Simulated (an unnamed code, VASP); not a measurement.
## One calculation of ZnS, two programs

INCAR

```
SYSTEM = ZnS
ALGO     = Normal         ! electronic algorithm
EDIFF    = 1E-6           ! SCF threshold, eV
ENCUT    = 500            ! plane-wave cutoff, eV
GGA      = RE             ! functional
GGA_COMPAT= .FALSE.      
ISIF     = 2              ! what is computed and relaxed
ISMEAR   = 0              ! smearing method
LASPH    = .TRUE.         ! aspherical terms in the spheres
LCHARG   = .FALSE.        ! write CHGCAR
LREAL    = .FALSE.        ! projectors in reciprocal space
LWAVE    = .FALSE.        ! write WAVECAR
NBANDS   = 26             ! bands
NELM     = 120            ! most SCF steps
PREC     = Accurate       ! precision mode
SIGMA    = 0.01           ! smearing width, eV
```

The input KPOINTS:

```
k-points
0
G
  6 6 4
  0 0 0
```

The input POSCAR:

```
ZnS
1.0
    3.8110000000      0.0000000000      0.0000000000
   -1.9055000000      3.3004230000      0.0000000000
    0.0000000000      0.0000000000      6.2340000000
Zn S
2 2
Direct
    0.3333333333      0.6666666667      0.0000000000
    0.6666666667      0.3333333333      0.5000000000
    0.3333333333      0.6666666667      0.3850000000
    0.6666666667      0.3333333333      0.8850000000
```

Input for the unnamed code:

```yaml
crystal:
  lattice:
    - [3.811, 0.0, 0.0]
    - [-1.9055, 3.300423, 0.0]
    - [0.0, 0.0, 6.234]
  atoms:
    - { symbol: Zn, position: [0.3333333333333333, 0.6666666666666666, 0.0] }
    - { symbol: Zn, position: [0.6666666666666666, 0.3333333333333333, 0.5] }
    - { symbol: S, position: [0.3333333333333333, 0.6666666666666666, 0.385] }
    - { symbol: S, position: [0.6666666666666666, 0.3333333333333333, 0.885] }
basis:
  ecutwfc: 462.593566181796
kpoints:
  mp_grid:
    grid: [6, 6, 4]
hamiltonian:
  xc: revpbe
scf:
  occupations:
    method: fixed
output:
  stress: true
  eigenvalues: true
```

Alike in both runs: task single point; functional revPBE; k mesh 6 × 6 × 4; no spin polarisation.

```csv
,VASP,unnamed code
version,VASP 6.6.1,unnamed code
potentials or method,"VASP PAW PBE potentials, release 64 (Zn, S), cutoff 500 eV","plane waves, PAW"
occupations,"gaussian, width 0.01 eV",fixed
valence electrons in the cell,36,36
```

```tsv
	VASP	unnamed code	unnamed code less VASP
gap on the k mesh at the Fermi level (eV)	2.38	2.38	-0.002
pressure (GPa)	4.4	4.2	-0.13
traceless stress, the component that is largest in VASP (GPa)	-1.48	-1.47	+0.020
```

VASP's potentials were made for PBE, not for revPBE.
